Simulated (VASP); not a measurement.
# BaTe (Immm) in VASP: notebook

The runs below take BaTe through single point, with PBE, r2SCAN.

All numbers are computed with VASP 6.6.1; they aren't measurements. Logs are shortened: lines on timing, memory, paths and dates and some standing lists are left out, and cuts for length are marked.

**1. The cell of the first run**

The structure is orthorhombic, space group Immm (No. 71). Conventional cell: a = 4.851 Å, b = 5.140 Å, c = 7.065 Å, α = 90.00°, β = 90.00°, γ = 90.00°. Ba (site symmetry mmm) has 6 Te at 3.53 Å within 4.6 Å. Within 4.6 Å of Te (site symmetry mmm) lie 6 Ba at 3.53 Å.

**2. Single point, PBE (shear xy strain +5.8%)**

INCAR reads:

```
ALGO = Normal
EDIFF = 1E-7
ENCUT = 520
GGA = PE
ISIF = 2
ISMEAR = -1
LASPH = True
LCHARG = False
LREAL = False
LWAVE = False
NBANDS = 15
NELM = 100
PREC = Accurate
SIGMA = 0.02
```

KPOINTS reads:

```
k-points
0
Gamma
  6 6 6
```

POSCAR reads:

```
BaTe
1.0
    0.1024392185      3.5323868441      3.5323868441
    3.5323868441      0.1024392185      3.5323868441
    3.6348260626      3.6348260626      0.0000000000
Ba Te
1 1
Direct
    0.0000000000      0.0000000000      0.0000000000
    0.5000000000      0.5000000000      0.5000000000
```

Potentials or basis: VASP PAW PBE potentials, release 64 (Ba_sv, Te).

Command:

```console
> cat potpaw_PBE.64/Ba_sv/POTCAR potpaw_PBE.64/Te/POTCAR > POTCAR
> mpirun -np 1 vasp_std > vasp.out
```

OUTCAR:

```text
EDIFF = 1E-7
   ENCUT = 520
   GGA = PE
   ISIF = 2
   ISMEAR = -1
   LASPH = True
   LREAL = False
   NELM = 100
   PREC = Accurate

 ion  position               nearest neighbor table
   1  0.000  0.000  0.000-   2 3.53   2 3.53   2 3.53   2 3.53   2 3.53   2 3.53
   2  0.500  0.500  0.500-   1 3.53   1 3.53   1 3.53   1 3.53   1 3.53   1 3.53

  LATTYP: Found a body centered orthorhombic cell.
 ALAT       =     4.8506784504
 B/A-ratio  =     1.0597322348
 C/A-ratio  =     1.4564506307

  Lattice vectors:

 A1 = (   3.5323868441,   0.1024392185,  -3.5323868441)
 A2 = (  -3.5323868441,  -0.1024392185,  -3.5323868441)
 A3 = (   0.1024392185,   3.5323868441,   3.5323868441)

Analysis of symmetry for initial positions (statically):
=====================================================================
 Subroutine PRICEL returns:
 Original cell was already a primitive cell.

 Routine SETGRP: Setting up the symmetry group for a
 body centered orthorhombic supercell.

 Subroutine GETGRP returns: Found  8 space group operations
 (whereof  8 operations were pure point group operations)
 out of a pool of  8 trial point group operations.

The static configuration has the point symmetry D_2h.

Analysis of symmetry for dynamics (positions and initial velocities):
=====================================================================
 Subroutine PRICEL returns:
 Original cell was already a primitive cell.

 Routine SETGRP: Setting up the symmetry group for a
 body centered orthorhombic supercell.

 Subroutine GETGRP returns: Found  8 space group operations
 (whereof  8 operations were pure point group operations)
 out of a pool of  8 trial point group operations.

The dynamic configuration has the point symmetry D_2h.

 Subroutine INISYM returns: Found  8 space group operations
 (whereof  8 operations are pure point group operations),
 and found     1 'primitive' translations

----------------------------------------------------------------------------------------

                                     Primitive cell

  volume of cell :      88.0784

  direct lattice vectors                    reciprocal lattice vectors
     0.102439218  3.532386844  3.532386844    -0.145774821  0.145774821  0.141547351
     3.532386844  0.102439218  3.532386844     0.145774821 -0.145774821  0.141547351
     3.634826063  3.634826063  0.000000000     0.137558164  0.137558164 -0.141547351

  length of vectors
     4.996599586  4.996599586  5.140420315     0.250072488  0.250072488  0.240582937

  position of ions in fractional coordinates (direct lattice)
     0.000000000  0.000000000  0.000000000
     0.500000000  0.500000000  0.500000000

  ion indices of the primitive-cell ions
   primitive index   ion index
                 1           1
                 2           2

----------------------------------------------------------------------------------------

 KPOINTS: k-points

Automatic generation of k-mesh.
 Grid dimensions read from file:
 generate k-points for:    6    6    6

 Generating k-lattice:

  Cartesian coordinates                     Fractional coordinates (reciprocal lattice)
    -0.024295803  0.024295803  0.023591225     0.166666667  0.000000000  0.000000000
     0.024295803 -0.024295803  0.023591225     0.000000000  0.166666667  0.000000000
     0.022926361  0.022926361 -0.023591225     0.000000000  0.000000000  0.166666667

  Length of vectors
     0.041678748  0.041678748  0.040097156

  Shift w.r.t. Gamma in fractional coordinates (k-lattice)
     0.000000000  0.000000000  0.000000000

 Subroutine IBZKPT returns following result:
 ===========================================

 Found     46 irreducible k-points:

 Following reciprocal coordinates:
            Coordinates               Weight
  0.000000  0.000000  0.000000      1.000000
  0.166667  0.000000  0.000000      4.000000
  0.333333  0.000000  0.000000      4.000000
  0.500000  0.000000  0.000000      2.000000
  0.166667  0.166667  0.000000      2.000000
  0.333333  0.166667  0.000000      4.000000
[... 16 lines left out ...]
 -0.166667  0.333333  0.166667      4.000000
  0.500000  0.500000  0.166667      4.000000
 [... further k-points ...]
   k-points           NKPTS =     46   k-points in BZ     NKDIM =     46   number of bands    NBANDS=     15
   number of dos      NEDOS =    301   number of ions     NIONS =      2
   total plane-waves  NPLWV =  64000
   dimension x,y,z NGX =    40 NGY =   40 NGZ =   40
   dimension x,y,z NGXF=    80 NGYF=   80 NGZF=   80
   ions per type =               1   1
   NGX,Y,Z   is equivalent  to a cutoff of  13.31, 13.31, 12.94 a.u.
   NGXF,Y,Z  is equivalent  to a cutoff of  26.62, 26.62, 25.87 a.u.
 SYSTEM =  unknown system
   PREC   = accura    normal or accurate (medium, high low for compatibility)
   ISTART =      0    job   : 0-new  1-cont  2-samecut
   ICHARG =      2    charge: 1-file 2-atom 10-const
   ISPIN  =      1    spin polarized calculation?
   LNONCOLLINEAR =      F non collinear calculations
   LSORBIT =      F    spin-orbit coupling
   LASPH  =      T    aspherical Exc in radial PAW
   ENCUT  =  520.0 eV  38.22 Ry    6.18 a.u.   9.29  9.29  9.56*2*pi/ulx,y,z
   NELM   =    100;   NELMIN=  2; NELMDL= -5     # of ELM steps
   EDIFF  = 0.1E-06   stopping-criterion for ELM
   LREAL  =      F    real-space projection
   EDIFFG = 0.1E-05   stopping-criterion for IOM
   NSW    =      0    number of steps for IOM
   IBRION =     -1    ionic relax: 0-MD 1-quasi-New 2-CG
   NFREE  =      0    steps in history (QN), initial steepest desc. (CG)
   ISIF   =      2    stress and relaxation
   ISYM   =      2    0-nonsym 1-usesym 2-fastsym
   POTIM  = 0.5000    time-step for ionic-motion
   TEBEG  =    0.0;   TEEND  =   0.0 temperature during run
   PSTRESS=    0.0 pullay stress
   NELECT =      16.0000    total number of electrons
   NUPDOWN=      -1.0000    fix difference up-down
   EMIN   =  10.00;   EMAX   =-10.00  energy-range for DOS
   EFERMI =   0.00;   METHOD = LEGACY
   ISMEAR =    -1;   SIGMA  =   0.02  broadening in eV -4-tet -1-fermi 0-gaus
   EFERMI_NEDOS =   21; number of points for ismear=-14 and -15
   IALGO  =     38    algorithm
   IMIX   =      4    mixing-type and parameters
     AMIX     =   0.40;   BMIX     =  1.00
     AMIX_MAG =   1.60;   BMIX_MAG =  1.00
  volume/ion in A,a.u.               =      44.04       297.19
  Fermi-wavevector in a.u.,A,eV,Ry     =   0.927168  1.752093 11.696115  0.859640
  Thomas-Fermi vector in A             =   2.053209
   LORBIT       =      0    0 simple, 1 ext, 2 COOP (PROOUT), +10 PAW based schemes
   GGA     = PE    functional components
   LHFCALC =     F    Hartree Fock is set to
   AEXX    =    0.0000 exact exchange contribution
   IVDW    =     0    specifies the selected vdW correction
   LEPSILON=     F    determine dielectric tensor
   LRPA    =     F    only Hartree local field effects (RPA)
 non-spin polarized calculation
  energy-cutoff  :      520.00
  volume of cell :       88.08
 maximum number of plane-waves:      2389
 NGX is ok and might be reduce to    40

 number of electron      16.0000000 magnetization

 Free energy of the ion-electron system (eV)
  ---------------------------------------------------
  ext. energy  EPLUGINS =         0.00000000
  ---------------------------------------------------
  free energy    TOTEN  =        -8.61767883 eV

  energy without entropy =       -8.61767883  energy(sigma->0) =       -8.61767883

 E-fermi :   2.6421     XC(G=0):  -8.1402

 val. band max:        2.2189519798   @ k =   0.0000   0.0000   0.0000
 cond. band min:       3.6813629095   @ k =   0.5000   0.5000   0.0000
 fundamental gap:      1.4624109298
 Fermi energy:         2.6421422567

 k-point     1 :       0.0000    0.0000    0.0000
  band No.  band energies     occupation
      1     -24.9872      2.00000
      2     -10.1316      2.00000
      3     -10.1311      2.00000
      4     -10.1296      2.00000
      5      -7.3671      2.00000
      6       2.0306      2.00000
      7       2.1107      2.00000
      8       2.2190      2.00000
      9       4.7907      0.00000
     10       4.8691      0.00000
     11       5.1616      0.00000
     12       5.2477      0.00000
     13       5.6582      0.00000
     14       5.6608      0.00000
     15       9.1074      0.00000

 k-point     2 :       0.1667    0.0000    0.0000
  band No.  band energies     occupation
      1     -24.9840      2.00000
      2     -10.2364      2.00000
      3     -10.1363      2.00000
      4     -10.1316      2.00000
      5      -7.1948      2.00000
      6       1.3869      2.00000
      7       1.6514      2.00000
      8       1.7793      2.00000
      9       5.0397      0.00000
     10       5.2111      0.00000
     11       5.4425      0.00000
     12       6.1011      0.00000
     13       6.4041      0.00000
     14       6.4291      0.00000
     15       9.9970      0.00000

 k-point     3 :       0.3333    0.0000    0.0000
  band No.  band energies     occupation
      1     -24.9776      2.00000
      2     -10.4203      2.00000
      3     -10.1464      2.00000
      4     -10.1354      2.00000
      5      -6.8656      2.00000
      6       0.3693      2.00000
      7       1.1086      2.00000
      8       1.2519      2.00000
      9       5.4676      0.00000
     10       6.0848      0.00000
     11       6.2990      0.00000
     12       7.4422      0.00000
     13       8.0024      0.00000
     14       8.0217      0.00000
     15      10.1332      0.00000
[... 343 lines left out ...]
 k-point    23 :      -0.1667    0.3333    0.1667
  band No.  band energies     occupation
      1     -24.9737      2.00000
      2     -10.3835      2.00000
      3     -10.2093      2.00000
      4     -10.1588      2.00000
      5      -6.9402      2.00000
      6       0.4956      2.00000
      7       1.1094      2.00000
      8       1.4618      2.00000
      9       4.8261      0.00000
     10       6.4294      0.00000
     11       7.0153      0.00000
     12       7.1962      0.00000
     13       7.6832      0.00000
     14       8.8778      0.00000
     15       9.6408      0.00000

 k-point    24 :       0.5000    0.5000    0.1667
  band No.  band energies     occupation
      1     -24.9735      2.00000
      2     -10.3305      2.00000
      3     -10.2267      2.00000
      4     -10.1857      2.00000
      5      -7.0503      2.00000
      6       0.8117      2.00000
      7       1.2578      2.00000
      8       1.6785      2.00000
      9       4.2106      0.00000
     10       6.9547      0.00000
     11       7.0798      0.00000
     12       7.4258      0.00000
     13       7.5133      0.00000
     14       7.7971      0.00000
     15       9.6363      0.00000

 [... further k-points ...]

------------------------ aborting loop because EDIFF is reached ----------------------------------------

  FORCE on cell =-STRESS in cart. coord.  units (eV):
  Direction    XX          YY          ZZ          XY          YZ          ZX
  --------------------------------------------------------------------------------------
  -------------------------------------------------------------------------------------
  Total        0.1682693      0.1682693      0.1447429     -0.3601306      0.0000000      0.0000000
  in kB        3.0608794      3.0608794      2.6329242     -6.5509046      0.0000000      0.0000000
  external PRESSURE =       2.9182276 kB  Pullay stress =       0.0000000 kB

 VOLUME and BASIS-vectors are now :
 -----------------------------------------------------------------------------
  energy-cutoff  :      520.00
  volume of cell :       88.08
      direct lattice vectors                 reciprocal lattice vectors
     0.102439218  3.532386844  3.532386844    -0.145774821  0.145774821  0.141547351
     3.532386844  0.102439218  3.532386844     0.145774821 -0.145774821  0.141547351
     3.634826063  3.634826063  0.000000000     0.137558164  0.137558164 -0.141547351

 POSITION                                       TOTAL-FORCE (eV/Angst)
 -----------------------------------------------------------------------------------
      0.00000      0.00000      0.00000         0.000000     -0.000000     -0.000000
      3.63483      3.63483      3.53239        -0.000000      0.000000      0.000000
 -----------------------------------------------------------------------------------
    total drift:                                0.000000     -0.000000     -0.000000

  FREE ENERGIE OF THE ION-ELECTRON SYSTEM (eV)
  ---------------------------------------------------
  free  energy   TOTEN  =        -8.6176788298 eV

  energy  without entropy=       -8.6176788298  energy(sigma->0) =       -8.61767883
```

It took 2.7 min on 1 thread of Intel Xeon 8259CL, shared host; peak memory 0.27 GiB.

What came out:

- Free energy: -8.6177 eV
- Pressure: 0.3 GPa
- Band gap on the k mesh: 1.46 eV (least direct gap 1.82 eV)

Caveat: the cell differs from its parent crystal (shear xy strain +5.8%); spin-orbit coupling is left out, which moves the levels of the heavy elements.

(Part 1 of 2 ends here.)
